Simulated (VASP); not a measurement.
# BaH2 (Cm) in VASP: relaxation of cell and atoms with PBE

Aim: the relaxation of cell and atoms of BaH2 with PBE.

Program: VASP 6.6.1. These are calculated values, not measurements. Logs are shortened: lines on timing, memory, paths and dates and some standing lists are left out, and cuts for length are marked.

**1. The cell of the first run**

Symmetry: Cm, No. 8, monoclinic system. The conventional cell has a = 8.354 Å, b = 3.822 Å, c = 4.064 Å, α = 90.00°, β = 91.34°, γ = 90.00°. Ba (site symmetry m) has 7 H at 2.52 to 2.84 Å within 3.3 Å. Within 3.9 Å of H (site symmetry m) lie 4 Ba at 2.83 to 2.84 Å and 8 H at 2.95 to 3.82 Å. H (site symmetry m) has 3 Ba at 2.52 to 2.53 Å and 6 H at 2.95 to 3.49 Å within 3.5 Å.

**2. Relaxation of cell and atoms, PBE**

File INCAR:

```
PREC = Accurate
ENCUT = 500
EDIFF = 1E-7
ISMEAR = 0
SIGMA = 0.02
LREAL = F
LASPH = T
NELM = 120
ALGO = Normal
ISIF = 3
LWAVE = F
LCHARG = F
GGA = PE
IBRION = 2
NSW = 100
EDIFFG = -0.01
GGA_COMPAT = F
NELMIN = 4
```

File KPOINTS:

```
regular mesh
0
Gamma
  8 8 8
```

File POSCAR:

```
BaH2
1.0
    4.1767702572     -1.9108898310      0.0000000000
    4.1767702572      1.9108898310      0.0000000000
   -0.0949879274      0.0000000000      4.0630969142
Ba H
1 2
Direct
    0.2870676450      0.2870676450      0.4997421750
    0.7264767678      0.7264767678      0.9970458958
    0.9849091794      0.9849091794      0.5032119293
```

Potentials or basis: VASP PAW PBE potentials, release 64 (Ba_sv, H).

The run is started by

```console
$ cat potpaw_PBE.64/Ba_sv/POTCAR potpaw_PBE.64/H/POTCAR > POTCAR
$ mpirun -np 1 vasp_std > vasp.out
```

OUTCAR:

```text
PREC = Accurate
   ENCUT = 500
   EDIFF = 1E-7
   ISMEAR = 0
   LREAL = F
   LASPH = T
   NELM = 120
   ISIF = 3
   GGA = PE
   IBRION = 2
   NSW = 100
   EDIFFG = -0.01
   NELMIN = 4

 ion  position               nearest neighbor table
   1  0.287  0.287  0.500-   3 2.52   3 2.53   3 2.53
   2  0.726  0.726  0.997-
   3  0.985  0.985  0.503-   1 2.52   1 2.53   1 2.53

  LATTYP: Found a base centered monoclinic cell.
 ALAT       =     8.3535405144
 B/A-ratio  =     0.4575041751
 C/A-ratio  =     0.4865250943
 COS(beta)  =    -0.0233718227

  Lattice vectors:

 A1 = (   4.1767702572,  -1.9108898310,   0.0000000000)
 A2 = (   4.1767702572,   1.9108898310,   0.0000000000)
 A3 = (  -0.0949879274,   0.0000000000,   4.0630969142)

Analysis of symmetry for initial positions (statically):
=====================================================================
 Subroutine PRICEL returns:
 Original cell was already a primitive cell.

 Routine SETGRP: Setting up the symmetry group for a
 base centered monoclinic supercell.

 Subroutine GETGRP returns: Found  2 space group operations
 (whereof  2 operations were pure point group operations)
 out of a pool of  4 trial point group operations.

The static configuration has the point symmetry C_1h.

Analysis of symmetry for dynamics (positions and initial velocities):
=====================================================================
 Subroutine PRICEL returns:
 Original cell was already a primitive cell.

 Routine SETGRP: Setting up the symmetry group for a
 base centered monoclinic supercell.

 Subroutine GETGRP returns: Found  2 space group operations
 (whereof  2 operations were pure point group operations)
 out of a pool of  4 trial point group operations.

The dynamic configuration has the point symmetry C_1h.

 Subroutine INISYM returns: Found  2 space group operations
 (whereof  2 operations are pure point group operations),
 and found     1 'primitive' translations

----------------------------------------------------------------------------------------

                                     Primitive cell

  volume of cell :      64.8580

  direct lattice vectors                    reciprocal lattice vectors
     4.176770257 -1.910889831  0.000000000     0.119709720 -0.261658203  0.002798599
     4.176770257  1.910889831  0.000000000     0.119709720  0.261658203  0.002798599
    -0.094987927  0.000000000  4.063096914     0.000000000  0.000000000  0.246117683

  length of vectors
     4.593137242  4.593137242  4.064207086     0.287755564  0.287755564  0.246117683

  position of ions in fractional coordinates (direct lattice)
     0.287067645  0.287067645  0.499742175
     0.726476768  0.726476768  0.997045896
     0.984909179  0.984909179  0.503211929

  ion indices of the primitive-cell ions
   primitive index   ion index
                 1           1
                 2           2
                 3           3

----------------------------------------------------------------------------------------

 KPOINTS: regular mesh

Automatic generation of k-mesh.
 Grid dimensions read from file:
 generate k-points for:    8    8    8

 Generating k-lattice:

  Cartesian coordinates                     Fractional coordinates (reciprocal lattice)
     0.014963715 -0.032707275  0.000349825     0.125000000  0.000000000  0.000000000
     0.014963715  0.032707275  0.000349825     0.000000000  0.125000000  0.000000000
     0.000000000  0.000000000  0.030764710     0.000000000  0.000000000  0.125000000

  Length of vectors
     0.035969446  0.035969446  0.030764710

  Shift w.r.t. Gamma in fractional coordinates (k-lattice)
     0.000000000  0.000000000  0.000000000

 Subroutine IBZKPT returns following result:
 ===========================================

 Found    150 irreducible k-points:

 Following reciprocal coordinates:
            Coordinates               Weight
  0.000000  0.000000  0.000000      1.000000
  0.125000 -0.000000 -0.000000      4.000000
  0.250000 -0.000000 -0.000000      4.000000
  0.375000 -0.000000 -0.000000      4.000000
  0.500000 -0.000000 -0.000000      2.000000
  0.125000  0.125000 -0.000000      2.000000
[... 16 lines left out ...]
  0.125000 -0.000000  0.125000      4.000000
  0.250000 -0.000000  0.125000      4.000000
 [... further k-points ...]
   k-points           NKPTS =    150   k-points in BZ     NKDIM =    150   number of bands    NBANDS=     10
   number of dos      NEDOS =    301   number of ions     NIONS =      3
   total plane-waves  NPLWV =  38880
   dimension x,y,z NGX =    36 NGY =   36 NGZ =   30
   dimension x,y,z NGXF=    72 NGYF=   72 NGZF=   60
   ions per type =               1   2
   NGX,Y,Z   is equivalent  to a cutoff of  13.03, 13.03, 12.27 a.u.
   NGXF,Y,Z  is equivalent  to a cutoff of  26.06, 26.06, 24.54 a.u.
 SYSTEM =  unknown system
   PREC   = accura    normal or accurate (medium, high low for compatibility)
   ISTART =      0    job   : 0-new  1-cont  2-samecut
   ICHARG =      2    charge: 1-file 2-atom 10-const
   ISPIN  =      1    spin polarized calculation?
   LNONCOLLINEAR =      F non collinear calculations
   LSORBIT =      F    spin-orbit coupling
   LASPH  =      T    aspherical Exc in radial PAW
   ENCUT  =  500.0 eV  36.75 Ry    6.06 a.u.   8.37  8.37  7.41*2*pi/ulx,y,z
   NELM   =    120;   NELMIN=  4; NELMDL= -5     # of ELM steps
   EDIFF  = 0.1E-06   stopping-criterion for ELM
   LREAL  =      F    real-space projection
   EDIFFG = -.1E-01   stopping-criterion for IOM
   NSW    =    100    number of steps for IOM
   IBRION =      2    ionic relax: 0-MD 1-quasi-New 2-CG
   NFREE  =      1    steps in history (QN), initial steepest desc. (CG)
   ISIF   =      3    stress and relaxation
   ISYM   =      2    0-nonsym 1-usesym 2-fastsym
   POTIM  = 0.5000    time-step for ionic-motion
   TEBEG  =    0.0;   TEEND  =   0.0 temperature during run
   PSTRESS=    0.0 pullay stress
   NELECT =      12.0000    total number of electrons
   NUPDOWN=      -1.0000    fix difference up-down
   EMIN   =  10.00;   EMAX   =-10.00  energy-range for DOS
   EFERMI =   0.00;   METHOD = LEGACY
   ISMEAR =     0;   SIGMA  =   0.02  broadening in eV -4-tet -1-fermi 0-gaus
   EFERMI_NEDOS =   21; number of points for ismear=-14 and -15
   IALGO  =     38    algorithm
   IMIX   =      4    mixing-type and parameters
     AMIX     =   0.40;   BMIX     =  1.00
     AMIX_MAG =   1.60;   BMIX_MAG =  1.00
  volume/ion in A,a.u.               =      21.62       145.89
  Fermi-wavevector in a.u.,A,eV,Ry     =   0.932855  1.762840 11.840039  0.870218
  Thomas-Fermi vector in A             =   2.059496
   LORBIT       =      0    0 simple, 1 ext, 2 COOP (PROOUT), +10 PAW based schemes
   GGA     = PE    functional components
   LHFCALC =     F    Hartree Fock is set to
   AEXX    =    0.0000 exact exchange contribution
   IVDW    =     0    specifies the selected vdW correction
   LEPSILON=     F    determine dielectric tensor
   LRPA    =     F    only Hartree local field effects (RPA)
 conjugate gradient relaxation of ions
 non-spin polarized calculation
 Gauss-broadening in eV      SIGMA  =   0.02
  energy-cutoff  :      500.00
  volume of cell :       64.86
 maximum number of plane-waves:      1664
 NGX is ok and might be reduce to    36
   NGX = 17   NGY = 17   NGZ = 15

--------------------------------------- Ionic step        1  -------------------------------------------

 number of electron      12.0000000 magnetization

 Free energy of the ion-electron system (eV)
  ---------------------------------------------------
  ext. energy  EPLUGINS =         0.00000000
  ---------------------------------------------------
  free energy    TOTEN  =        -9.63649387 eV

  energy without entropy =       -9.63649387  energy(sigma->0) =       -9.63649387

------------------------ aborting loop because EDIFF is reached ----------------------------------------

  FORCE on cell =-STRESS in cart. coord.  units (eV):
  Direction    XX          YY          ZZ          XY          YZ          ZX
  --------------------------------------------------------------------------------------
  -------------------------------------------------------------------------------------
  Total        0.1893792      0.1990159      0.1201151      0.0000000      0.0000000      0.0087899
  in kB        4.6782063      4.9162602      2.9671857      0.0000000      0.0000000      0.2171353
  external PRESSURE =       4.1872174 kB  Pullay stress =       0.0000000 kB
[... 133 lines left out ...]
  energy  without entropy=       -9.6378675026  energy(sigma->0) =       -9.63786750

--------------------------------------- Ionic step        5  -------------------------------------------

 number of electron      12.0000000 magnetization

 Free energy of the ion-electron system (eV)
  ---------------------------------------------------
  ext. energy  EPLUGINS =         0.00000000
  ---------------------------------------------------
  free energy    TOTEN  =        -9.63791198 eV

  energy without entropy =       -9.63791198  energy(sigma->0) =       -9.63791198

 E-fermi :  -0.6707     XC(G=0):  -7.5284

 val. band max:       -0.8108217076   @ k =   0.5000   0.5000   0.3750
 cond. band min:       1.6572289817   @ k =   0.5000   0.5000   0.5000
 fundamental gap:      2.4680506892
 Fermi energy:        -0.6706831588

 k-point     1 :       0.0000    0.0000    0.0000
  band No.  band energies     occupation
      1     -27.1250      2.00000
      2     -12.1545      2.00000
      3     -12.1343      2.00000
      4     -11.8400      2.00000
      5      -3.4299      2.00000
      6      -1.1996      2.00000
      7       2.3632      0.00000
      8       4.8184      0.00000
      9       4.8265      0.00000
     10       6.1026      0.00000
[... 287 lines left out ...]
 k-point    24 :       0.2500   -0.0000    0.1250
  band No.  band energies     occupation
      1     -27.0722      2.00000
      2     -12.3717      2.00000
      3     -12.1856      2.00000
      4     -12.1400      2.00000
      5      -2.3845      2.00000
      6      -1.1967      2.00000
      7       2.8072      0.00000
      8       3.5854      0.00000
      9       4.5497      0.00000
     10       5.4452      0.00000

 [... further k-points ...]

------------------------ aborting loop because EDIFF is reached ----------------------------------------

  FORCE on cell =-STRESS in cart. coord.  units (eV):
  Direction    XX          YY          ZZ          XY          YZ          ZX
  --------------------------------------------------------------------------------------
  -------------------------------------------------------------------------------------
  Total        0.0078887     -0.0210319      0.0228157      0.0000000      0.0000000      0.0104445
  in kB        0.1917952     -0.5113425      0.5547118      0.0000000      0.0000000      0.2539346
  external PRESSURE =       0.0783882 kB  Pullay stress =       0.0000000 kB
[... 18 lines left out ...]
  FREE ENERGIE OF THE ION-ELECTRON SYSTEM (eV)
  ---------------------------------------------------
  free  energy   TOTEN  =        -9.6379119758 eV

  energy  without entropy=       -9.6379119758  energy(sigma->0) =       -9.63791198

 reached required accuracy - stopping structural energy minimisation
```

Run time: 4.7 min. Hardware: 1 thread of Intel Xeon (Emerald Rapids), shared host; peak memory 0.28 GiB.

What came out:

| Item | Value |
| --- | --- |
| Free energy | -9.6379 eV |
| Relaxed volume | 21.97 Å³/atom |
| Relaxed cell | a = 4.620 Å, b = 4.620 Å, c = 4.082 Å, α = 91.17°, β = 91.17°, γ = 49.15° |
| Space group after relaxing (to 0.1 Å) | Cm (No. 8) |
| Energy gained by relaxing | 0.5 meV/atom |
| Ionic steps | 5 |
| Pressure after relaxing | 0.0 GPa |
| Largest force after relaxing | 0.004 eV/Å |
| Band gap on the k mesh | 2.47 eV (least direct gap 2.50 eV) |

Forces in eV/Å, atoms in the order of the input:
```
Ba  -0.003  0.000  0.001
H    0.000  0.000  0.001
H    0.003  0.000 -0.002
```

Stress tensor (GPa, compression positive):
```
 0.02  0.00  0.03
 0.00 -0.05  0.00
 0.03  0.00  0.06
```

The path:
```
step  energy change (eV)  largest force (eV/Å)  pressure (GPa)  volume (Å³)
   1              0.0000                0.0145            0.42        64.86
   2             -0.0011                0.0079            0.20        65.39
   3             -0.0014                0.0032            0.00        65.88
   4             -0.0014                0.0034            0.01        65.86
   5             -0.0014                0.0037            0.01        65.90
```

Final structure:
```yaml
crystal:
  lattice:
    - [4.20200, -1.92144, 0.00196]
    - [4.20200, 1.92144, 0.00196]
    - [-0.09366, 0.00000, 4.08093]
  atoms:
    - { symbol: Ba, position: [0.28708, 0.28708, 0.49977] }
    - { symbol: H, position: [0.72630, 0.72630, 0.99708] }
    - { symbol: H, position: [0.98507, 0.98507, 0.50315] }
```

Caveat: spin-orbit coupling is left out, which moves the levels of the heavy elements. A k mesh can miss the band edges.
